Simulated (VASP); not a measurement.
# RuBrCl4 (P-43m) in VASP: a series of runs

The runs below take RuBrCl4 through single point, with PBE.

Everything below comes from runs of VASP 6.6.1. Logs are shortened: lines on timing, memory, paths and dates and some standing lists are left out, and cuts for length are marked.

### Step 1. The cell of the first run

It takes space group P-43m (No. 215, cubic). The conventional cell has a = 5.997 Å, b = 5.997 Å, c = 5.997 Å, α = 90.00°, β = 90.00°, γ = 90.00°. Ru (site symmetry -43m) has 4 Cl at 2.18 Å within 2.9 Å. Within 4.0 Å of Br (site symmetry -43m) lie 4 Cl at 3.01 Å. Within 3.1 Å of Cl (site symmetry 3m) lie 1 Ru at 2.18 Å and 1 Br at 3.01 Å.

The cell was generated, and may not be a known phase.

### Step 2. Single point, PBE

File INCAR:

```
SYSTEM = RuBrCl4
PREC     = Accurate       ! precision mode
ENCUT    = 520            ! plane-wave cutoff, eV
EDIFF    = 1E-6           ! SCF threshold, eV
ISMEAR   = 0              ! smearing method
SIGMA    = 0.1            ! smearing width, eV
LREAL    = .FALSE.        ! projectors in reciprocal space
LASPH    = .TRUE.         ! aspherical terms in the spheres
NELM     = 80             ! most SCF steps
ALGO     = Normal         ! electronic algorithm
ISIF     = 2              ! what is computed and relaxed
LWAVE    = .FALSE.        ! write WAVECAR
LCHARG   = .FALSE.        ! write CHGCAR
GGA      = PE             ! functional
NBANDS   = 34             ! bands
```

File KPOINTS:

```
Automatic mesh
0
G
  6 6 6
  0 0 0
```

File POSCAR:

```
RuBrCl4
1.0
    5.9972439014      0.0000000000      0.0000000000
    0.0000000000      5.9972439014      0.0000000000
    0.0000000000      0.0000000000      5.9972439014
Ru Br Cl
1 1 4
Direct
    0.0000000000      0.0000000000      0.0000000000
    0.5000000000      0.5000000000      0.5000000000
    0.2103197420      0.2103197420      0.2103197420
    0.2103197420      0.7896802580      0.7896802580
    0.7896802580      0.7896802580      0.2103197420
    0.7896802580      0.2103197420      0.7896802580
```

Potentials or basis: VASP PAW PBE potentials, release 64 (Ru_pv, Br, Cl).

Started as:

```bash
$ cat potpaw_PBE.64/Ru_pv/POTCAR potpaw_PBE.64/Br/POTCAR potpaw_PBE.64/Cl/POTCAR > POTCAR
$ mpirun -np 1 vasp_std > vasp.out
```

OUTCAR:

```text
SYSTEM = RuBrCl4
   PREC = Accurate
   ENCUT = 520
   EDIFF = 1E-6
   ISMEAR = 0
   LREAL = .FALSE.
   LASPH = .TRUE.
   NELM = 80
   ISIF = 2
   GGA = PE

 ion  position               nearest neighbor table
   1  0.000  0.000  0.000-   3 2.18   4 2.18   5 2.18   6 2.18
   2  0.500  0.500  0.500-
   3  0.210  0.210  0.210-   1 2.18
   4  0.210  0.790  0.790-   1 2.18
   5  0.790  0.790  0.210-   1 2.18
   6  0.790  0.210  0.790-   1 2.18

  LATTYP: Found a simple cubic cell.
 ALAT       =     5.9972439014

  Lattice vectors:

 A1 = (   5.9972439014,   0.0000000000,   0.0000000000)
 A2 = (   0.0000000000,   5.9972439014,   0.0000000000)
 A3 = (   0.0000000000,   0.0000000000,   5.9972439014)

Analysis of symmetry for initial positions (statically):
=====================================================================
 Subroutine PRICEL returns:
 Original cell was already a primitive cell.

 Routine SETGRP: Setting up the symmetry group for a
 simple cubic supercell.

 Subroutine GETGRP returns: Found 24 space group operations
 (whereof 24 operations were pure point group operations)
 out of a pool of 48 trial point group operations.

The static configuration has the point symmetry T_d .

Analysis of symmetry for dynamics (positions and initial velocities):
=====================================================================
 Subroutine PRICEL returns:
 Original cell was already a primitive cell.

 Routine SETGRP: Setting up the symmetry group for a
 simple cubic supercell.

 Subroutine GETGRP returns: Found 24 space group operations
 (whereof 24 operations were pure point group operations)
 out of a pool of 48 trial point group operations.

The dynamic configuration has the point symmetry T_d .

 Subroutine INISYM returns: Found 24 space group operations
 (whereof 24 operations are pure point group operations),
 and found     1 'primitive' translations

----------------------------------------------------------------------------------------

                                     Primitive cell
[... 89 lines left out ...]
   LNONCOLLINEAR =      F non collinear calculations
   LSORBIT =      F    spin-orbit coupling
   LASPH  =      T    aspherical Exc in radial PAW
   ENCUT  =  520.0 eV  38.22 Ry    6.18 a.u.  11.15 11.15 11.15*2*pi/ulx,y,z
   NELM   =     80;   NELMIN=  2; NELMDL= -5     # of ELM steps
   EDIFF  = 0.1E-05   stopping-criterion for ELM
   LREAL  =      F    real-space projection
   EDIFFG = 0.1E-04   stopping-criterion for IOM
   NSW    =      0    number of steps for IOM
   IBRION =     -1    ionic relax: 0-MD 1-quasi-New 2-CG
   NFREE  =      0    steps in history (QN), initial steepest desc. (CG)
   ISIF   =      2    stress and relaxation
   ISYM   =      2    0-nonsym 1-usesym 2-fastsym
   POTIM  = 0.5000    time-step for ionic-motion
   TEBEG  =    0.0;   TEEND  =   0.0 temperature during run
   PSTRESS=    0.0 pullay stress
   NELECT =      49.0000    total number of electrons
   NUPDOWN=      -1.0000    fix difference up-down
   EMIN   =  10.00;   EMAX   =-10.00  energy-range for DOS
   EFERMI =   0.00;   METHOD = LEGACY
   ISMEAR =     0;   SIGMA  =   0.10  broadening in eV -4-tet -1-fermi 0-gaus
   EFERMI_NEDOS =   21; number of points for ismear=-14 and -15
   IALGO  =     38    algorithm
   IMIX   =      4    mixing-type and parameters
     AMIX     =   0.40;   BMIX     =  1.00
     AMIX_MAG =   1.60;   BMIX_MAG =  1.00
  volume/ion in A,a.u.               =      35.95       242.61
  Fermi-wavevector in a.u.,A,eV,Ry     =   0.998900  1.887646 13.575897  0.997800
  Thomas-Fermi vector in A             =   2.131154
   LORBIT       =      0    0 simple, 1 ext, 2 COOP (PROOUT), +10 PAW based schemes
   GGA     = PE    functional components
   LHFCALC =     F    Hartree Fock is set to
   AEXX    =    0.0000 exact exchange contribution
   IVDW    =     0    specifies the selected vdW correction
   LEPSILON=     F    determine dielectric tensor
   LRPA    =     F    only Hartree local field effects (RPA)
 non-spin polarized calculation
 Gauss-broadening in eV      SIGMA  =   0.10
  energy-cutoff  :      520.00
  volume of cell :      215.70
 maximum number of plane-waves:      5846
 NGX is ok and might be reduce to    48

 number of electron      48.9999985 magnetization

 Free energy of the ion-electron system (eV)
  ---------------------------------------------------
  ext. energy  EPLUGINS =         0.00000000
  ---------------------------------------------------
  free energy    TOTEN  =       -19.33926125 eV

  energy without entropy =      -19.27009931  energy(sigma->0) =      -19.30468028

 E-fermi :  -0.6936     XC(G=0):  -7.0374

 val. band max:       -0.6941382524   @ k =   0.5000   0.5000   0.3333
 cond. band min:      -0.6920690063   @ k =   0.5000   0.3333   0.3333
 fundamental gap:      0.0020692460
 Fermi energy:        -0.6936118135

 k-point     1 :       0.0000    0.0000    0.0000
  band No.  band energies     occupation
      1     -44.0363      2.00000
      2     -44.0363      2.00000
      3     -44.0363      2.00000
      4     -15.9872      2.00000
      5     -15.6077      2.00000
      6     -15.6077      2.00000
[... 729 lines left out ...]
     33       8.0687      0.00000
     34       8.0687      0.00000

------------------------ aborting loop because EDIFF is reached ----------------------------------------

  FORCE on cell =-STRESS in cart. coord.  units (eV):
  Direction    XX          YY          ZZ          XY          YZ          ZX
  --------------------------------------------------------------------------------------
  -------------------------------------------------------------------------------------
  Total       -0.1061212     -0.1061212     -0.1061212      0.0000000      0.0000000      0.0000000
  in kB       -0.7882385     -0.7882385     -0.7882385      0.0000000      0.0000000      0.0000000
  external PRESSURE =      -0.7882385 kB  Pullay stress =       0.0000000 kB

 VOLUME and BASIS-vectors are now :
 -----------------------------------------------------------------------------
  energy-cutoff  :      520.00
  volume of cell :      215.70
      direct lattice vectors                 reciprocal lattice vectors
     5.997243901  0.000000000  0.000000000     0.166743260  0.000000000  0.000000000
     0.000000000  5.997243901  0.000000000     0.000000000  0.166743260  0.000000000
     0.000000000  0.000000000  5.997243901     0.000000000  0.000000000  0.166743260

 POSITION                                       TOTAL-FORCE (eV/Angst)
 -----------------------------------------------------------------------------------
      0.00000      0.00000      0.00000         0.000000     -0.000000     -0.000000
      2.99862      2.99862      2.99862         0.000000     -0.000000     -0.000000
      1.26134      1.26134      1.26134        -0.018859     -0.018859     -0.018859
      1.26134      4.73591      4.73591        -0.018859      0.018859      0.018859
      4.73591      4.73591      1.26134         0.018859      0.018859     -0.018859
      4.73591      1.26134      4.73591         0.018859     -0.018859      0.018859
 -----------------------------------------------------------------------------------
    total drift:                               -0.000000     -0.000000      0.000000

  FREE ENERGIE OF THE ION-ELECTRON SYSTEM (eV)
  ---------------------------------------------------
  free  energy   TOTEN  =       -19.3392612454 eV

  energy  without entropy=      -19.2700993056  energy(sigma->0) =      -19.30468028
```

Wall time 86 s (1 thread of Intel Xeon 6975P-C (Granite Rapids), shared host); peak memory 0.39 GiB.

What came out:

| Item | Value |
| --- | --- |
| Free energy | -19.3393 eV |
| Pressure | -0.1 GPa |
| Largest force | 0.033 eV/Å |
| Band gap on the k mesh | zero (an odd number of electrons rules out a gap without spin polarisation) |

Forces in eV/Å, atoms in the order of the input:
```
Ru   0.000  0.000  0.000
Br   0.000  0.000  0.000
Cl  -0.019 -0.019 -0.019
Cl  -0.019  0.019  0.019
Cl   0.019  0.019 -0.019
Cl   0.019 -0.019  0.019
```

Caveat: an odd number of electrons without spin polarisation forces a metal; a magnetic or distorted state may lie lower.

### Step 3. Single point, PBE, collinear spin, ferromagnetic start

This run uses another cell than the first one, of 22.94 Å³/atom.

File INCAR:

```
PREC = Accurate ; ENCUT = 520
EDIFF = 1E-6 ; ISMEAR = 0
SIGMA = 0.1 ; LREAL = F
LASPH = T ; NELM = 150
ALGO = Normal ; ISIF = 2
LWAVE = F ; LCHARG = F
ISPIN = 2 ; MAGMOM = 1 0 0 0 0 0
LORBIT = 11 ; LMAXMIX = 4
GGA = PE ; NBANDS = 38
```

File KPOINTS:

```
Automatic mesh
0
Gamma
  4 4 4
```

File POSCAR:

```
RuBrCl4
1.0
    5.1632481500      0.0000000000      0.0000000000
    0.0000000000      5.1632481500      0.0000000000
    0.0000000000      0.0000000000      5.1632481500
Ru Br Cl
1 1 4
Direct
    0.0000000000      0.0000000000      0.0000000000
    0.5000000000      0.5000000000      0.5000000000
    0.1480000000      0.1480000000      0.1480000000
    0.1480000000      0.8520000000      0.8520000000
    0.8520000000      0.8520000000      0.1480000000
    0.8520000000      0.1480000000      0.8520000000
```

Potentials or basis: VASP PAW PBE potentials, release 64 (Ru_pv, Br, Cl).

Started as:

```bash
$ cat potpaw_PBE.64/Ru_pv/POTCAR potpaw_PBE.64/Br/POTCAR potpaw_PBE.64/Cl/POTCAR > POTCAR
$ mpirun -np 1 vasp_std > vasp.out
```

It took 55 s on 1 thread of Intel Xeon 6975P-C (Granite Rapids), shared host; peak memory 0.31 GiB.

It converged, with:

| Quantity | Value |
| --- | --- |
| Free energy | 108.1264 eV |
| Pressure | 277.7 GPa |
| Largest force | 135.106 eV/Å |
| Net moment | 0.00 μB per cell |
| Valence electrons inside the program's atomic spheres | Ru 20.90; Br 4.85; Cl 5.59 |

Forces in eV/Å, atoms in the order of the input:
```
Ru    0.000   0.000   0.000
Br    0.000   0.000   0.000
Cl   78.004  78.004  78.004
Cl   78.004 -78.004 -78.004
Cl  -78.004 -78.004  78.004
Cl  -78.004  78.004 -78.004
```

Levels at points of the mesh, in eV from the Fermi level:
Spin up:
| k point | band 21 | band 22 | band 23 | band 24 | band 25 | band 26 | band 27 | band 28 |
| --- | --- | --- | --- | --- | --- | --- | --- | --- |
| (0.00, 0.00, 0.00) | -1.41 | -1.41 | -0.86 | -0.86 | -0.86 | 4.10 | 4.70 | 4.70 |
| (0.50, 0.00, 0.00) | -1.19 | -1.12 | -0.86 | -0.86 | 0.08 | 3.89 | 4.54 | 4.80 |
| (0.50, 0.50, 0.00) | -1.21 | -1.21 | -0.98 | -0.21 | 0.22 | 4.32 | 4.32 | 4.44 |
| (0.50, 0.50, 0.50) | -0.83 | -0.83 | -0.83 | 0.32 | 0.32 | 4.41 | 4.41 | 4.41 |
Spin down:
```
           k point  band 20  band 21  band 22  band 23  band 24  band 25  band 26  band 27  band 28  band 29
(0.00, 0.00, 0.00)    -3.54    -1.41    -1.41    -0.86    -0.86    -0.86     4.10     4.70     4.70     4.70
(0.50, 0.00, 0.00)    -3.92    -1.19    -1.12    -0.86    -0.86     0.08     3.89     4.54     4.80     4.80
(0.50, 0.50, 0.00)    -3.86    -1.21    -1.21    -0.98    -0.21     0.22     4.32     4.32     4.44     4.91
(0.50, 0.50, 0.50)    -3.43    -0.83    -0.83    -0.83     0.32     0.32     4.41     4.41     4.41     4.63
```

Caveat: atoms lie so close that the PAW spheres overlap strongly, which falsifies energies and pressures; the cell stands under pressure; forces of over 1 eV/Å act on the atoms, so gaps and moduli don't describe the material at rest.

The gap in the log of VASP goes by the Fermi energy; the results here count the filled bands.